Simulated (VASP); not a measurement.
Wanted: the native input for a VASP 6.6.1 run.

- Task: single point
- Functional: PBEsol
- Potentials or basis: VASP PAW PBE potentials, release 64 (H, Si, O)
- Cutoff: 520 eV
- k mesh: 2 × 2 × 1
- Occupations: gaussian, width 0.02 eV
- Spin: collinear spin, zero start
- Dipole correction: no
- Further INCAR settings: LREAL = Auto; ALGO = Normal; EDIFF = 1e-06; NBANDS = 83

The structure of Si24H10O lies in POSCAR:

```
Si24H10O
1.0
   11.5187690000      0.0000000000      0.0000000000
    3.8395900000      6.6503650000      0.0000000000
    0.0000000000      0.0000000000     18.8687650000
H Si O
10 24 1
Direct
    0.1111111291      0.1666666416      0.0529976392
    0.4444444914      0.1666666416      0.0529976392
    0.7777778537      0.1666666416      0.0529976392
    0.1111111542      0.6666665664      0.0529976392
    0.4444445164      0.6666665664      0.0529976392
    0.7777777919      0.6666665664      0.0529976392
    0.6658196093      0.0089602601      0.4155703884
   -0.0178440961      0.5213231153      0.4167928850
    0.3201234215      0.5178321791      0.4182035761
    0.6632258563      0.5327927114      0.4269636619
    0.1111111291      0.1666666416      0.1324940981
    0.4444444914      0.1666666416      0.1324940981
    0.7777778537      0.1666666416      0.1324940981
    0.1111111542      0.6666665664      0.1324940981
    0.4444445164      0.6666665664      0.1324940981
    0.7777777919      0.6666665664      0.1324940981
   -0.1117366245      0.3319097523      0.1754073995
    0.2229246812      0.3289028497      0.1768019264
    0.5550043266      0.3378807028      0.1760724669
   -0.1123353815      0.8344149532      0.1712478798
    0.2207713312      0.8338710732      0.1703588974
    0.5578540586      0.8326141497      0.1673777802
   -0.1518936433      0.3786575624      0.3003874392
    0.2152545044      0.3230660272      0.3043198111
    0.5451956005      0.3758106510      0.3019517176
   -0.1124405674      0.8439854053      0.2951806332
    0.2215532529      0.8299699340      0.2943602297
    0.5641817462      0.8643143647      0.2876518945
   -0.0092178426      0.0369078990      0.3029491861
    0.3486589666     -0.0283152880      0.3318459369
    0.6652093005      0.0367835450      0.3364976987
   -0.0126978931      0.5088137268      0.3369795002
    0.3214174020      0.4997364806      0.3386790285
    0.5696489090      0.6277529128      0.3656565758
    0.4225484832     -0.1831667886      0.4029941546
```

The input as run:

INCAR

```
SYSTEM = Si24H10O
PREC = Accurate
ENCUT = 520
EDIFF = 1E-6
ISMEAR = 0
SIGMA = 0.02
LREAL = Auto
LASPH = .True.
NELM = 150
ALGO = Normal
ISIF = 2
LWAVE = .False.
LCHARG = .False.
ISPIN = 2
MAGMOM = 0 0 0 0 0 0 0 0 0 0 0 0 0 0 0 0 0 0 0 0 0 0 0 0 0 0 0 0 0 0 0 0 0 0 0
LORBIT = 11
GGA = PS
NBANDS = 83
```

KPOINTS

```
regular mesh
0
Gamma
  2 2 1
  0 0 0
```

Potentials or basis: VASP PAW PBE potentials, release 64 (H, Si, O).

The run is started by

```sh
$ cat potpaw_PBE.64/H/POTCAR potpaw_PBE.64/Si/POTCAR potpaw_PBE.64/O/POTCAR > POTCAR
$ mpirun -np 1 vasp_std > vasp.out
```

It gave:

```json
{
  "Largest force": "0.563 eV/Å",
  "Band gap on the k mesh": "0.28 eV (least direct gap 0.31 eV)",
  "Net moment": "0.00 μB per cell",
  "Valence electrons inside the program's atomic spheres": "H 0.56; Si 1.71, 1.70, 1.72, 1.73, 1.67, 1.68, 1.74, 1.65, 1.64, 1.69, 1.63 (each value once); O 5.07"
}
```

Caveat: there is no dipole correction, which matters where the two faces differ; the PAW data sets were made with another functional, which shifts forces and pressure a little.

Wall time 68 min on 1 thread of Oxide Virtual Turin-like Processor, on a shared host, peak memory 2.2 GiB.
